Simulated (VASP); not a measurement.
Write the native input for VASP 6.6.1 that does the following.

* Task: single point
* Functional: PBEsol
* Potentials or basis: VASP PAW PBE potentials, release 64 (C, Si, F)
* Cutoff: 520 eV
* k mesh: 2 × 2 × 1
* Occupations: gaussian, width 0.05 eV
* Spin: no spin polarisation
* Dipole correction: no
* Further INCAR settings: ALGO = Normal; EDIFF = 1e-06; NBANDS = 61; NELMDL = -8

The structure of SiC18F2 lies in POSCAR:

```
SiC18F2
1.0
    7.3980000000      0.0000000000      0.0000000000
   -3.6990000000      6.4068560000      0.0000000000
    0.0000000000      0.0000000000     11.0000000000
C Si F
18 1 2
Direct
   -0.0026461812     -0.0000796022      0.0766637273
    0.2180828909      0.1105242571      0.0769221818
   -0.0046627871      0.3329853207      0.0764657273
    0.2201456813      0.4453838201      0.0763943636
   -0.0028290275      0.6682154242      0.0767057273
    0.2182505423      0.7785175755      0.0769249091
    0.3289092284     -0.0002210132      0.0778212727
    0.5539399846      0.1122844028      0.0767499091
    0.3307381741      0.3352489895      0.0764544545
    0.5517341798      0.4457000438      0.0766045455
    0.3309090086      0.6664416993      0.0764147273
    0.5515542530      0.7768192386      0.0765715455
    0.6640294493      0.0016796070      0.0766295455
    0.8849967415      0.1123416852      0.0764871818
    0.6642129710      0.3333129385      0.0766408182
    0.8848325386      0.4434393406      0.0765043636
    0.6620105754      0.6663315049      0.0766295455
    0.8868253509      0.7787323455      0.0767764545
    0.2575493852     -0.0380250469      0.3480238182
    0.4152893389     -0.1290225658      0.3612080909
    0.4223991328      0.2093505769      0.3607709091
```

These files were run (other wordings do the same):

INCAR

```
ALGO = Normal ; EDIFF = 1E-6
ENCUT = 520 ; GGA = PS
GGA_COMPAT = False ; ISIF = 2
ISMEAR = 0 ; LASPH = True
LCHARG = False ; LREAL = False
LWAVE = False ; NBANDS = 61
NELM = 120 ; NELMDL = -8
PREC = Accurate ; SIGMA = 0.05
```

KPOINTS

```
k-points
0
Gamma
  2 2 1
```

Potentials or basis: VASP PAW PBE potentials, release 64 (C, Si, F).

The run is started by

```bash
$ cat potpaw_PBE.64/C/POTCAR potpaw_PBE.64/Si/POTCAR potpaw_PBE.64/F/POTCAR > POTCAR
$ mpirun -np 1 vasp_std > vasp.out
```

Results of the run:

- Largest force: 0.274 eV/Å
- Band gap on the k mesh: 0.19 eV

Caveat: the k points lie up to 0.49 Å⁻¹ apart; there is no dipole correction, which matters where the two faces differ; semilocal functionals underestimate gaps, and a narrow one can read as zero; the PAW data sets were made with another functional, which shifts forces and pressure a little.

Wall time 8.2 min on 1 thread of Intel Xeon 8259CL, with other jobs on the host, peak memory 0.62 GiB.
